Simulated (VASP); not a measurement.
Crystal: Mg.

```
Mg
1.0
     3.16128    0.00000    0.00000
    -1.58064    2.73775    0.00000
     0.00000    0.00000   15.11216
Mg
4
Cartesian
  1.5806 0.9126 0.0000
  0.0000 0.0000 12.4834
  0.0000 0.0000 7.5561
  0.0000 0.0000 2.6288
```

This cell differs from its parent crystal: atoms taken out.

| Item | Value |
| --- | --- |
| Program | VASP 6.6.1 |
| Task | relaxation of cell and atoms |
| Functional | PBE |
| Potentials or basis | VASP PAW PBE potentials, release 64 (Mg) |
| Cutoff | 600 eV |
| k mesh | 6 × 6 × 2 |
| Occupations | gaussian, width 0.1 eV |
| Spin | no spin polarisation |

At the start: pressure -0.9 GPa; volume 32.70 Å³/atom.

Problem. Where does the relaxation end?

Solution. Over 28 steps the energy falls by 149.7 meV/atom and the volume is 24.50 Å³/atom (-25.1 %); space group P-6m2 (No. 187, to 0.1 Å) before and after.

Step by step:
```
step  energy change (eV)  largest force (eV/Å)  pressure (GPa)  volume (Å³)
   1              0.0000                0.0289           -0.91       130.79
   2             -0.0180                0.1004           -0.43       127.32
   3             -0.0264                0.1899            0.18       123.50
   4             -0.0404                0.2383            0.12       122.45
   5             -0.0667                0.4169            0.00       119.16
   6             -0.1021                0.6651            0.23       112.00
   7              0.3138                1.4660            4.72        95.27
   8             -0.0508                0.7814            0.63       111.17
   9             -0.0584                0.7791            0.58       110.92
  10             -0.0817                0.7650            0.45       110.16
  11             -0.1375                0.7674            0.26       108.55
  12             -0.2037                0.7419            0.17       105.02
  13             -0.1957                0.7089            0.39       103.45
  14             -0.2040                0.7386            0.22       104.37
  15             -0.2563                0.6013           -0.07       104.16
  16             -0.3584                0.2511           -0.80       103.54
  17             -0.4004                0.2098           -1.54       102.29
  18             -0.5399                0.2011           -0.05        96.68
  19             -0.5514                0.2089            0.41        95.39
  20             -0.5528                0.1931            1.57        92.80
  21             -0.5553                0.2050            1.07        93.86
  22             -0.5928                0.0895            0.43        96.39
  23             -0.5954                0.0664            0.27        97.04
  24             -0.5956                0.0554            0.20        97.32
  25             -0.5967                0.0604           -0.04        97.98
  26             -0.5967                0.0624           -0.10        98.15
  27             -0.5976                0.0505           -0.08        98.11
  28             -0.5990                0.0133           -0.03        98.00
```

Final structure:
```xyz
4
Lattice="3.1080 0.0000 0.0000 -1.5540 2.6916 0.0000 0.0000 0.0000 11.7154" Properties=species:S:1:pos:R:3 pbc="T T T"
Mg    1.5540    0.8972   11.7154
Mg    0.0000    0.0000    8.9681
Mg    3.1080    0.0000    5.8577
Mg    0.0000    0.0000    2.7473
```

Caveat: the k points lie up to 0.39 Å⁻¹ apart in the final cell, too coarse for converged energies and pressures of a metal; the cell differs from its parent crystal (atoms taken out); the volume moved by over 15 % at a fixed basis, so the end points are rough.

The PBE cell relaxation behind this (4 atoms in its input) took 13 min on one MPI rank of Intel Xeon 8259CL. The command was `mpirun -np 1 vasp_std > vasp.out`. The host was shared with other jobs.
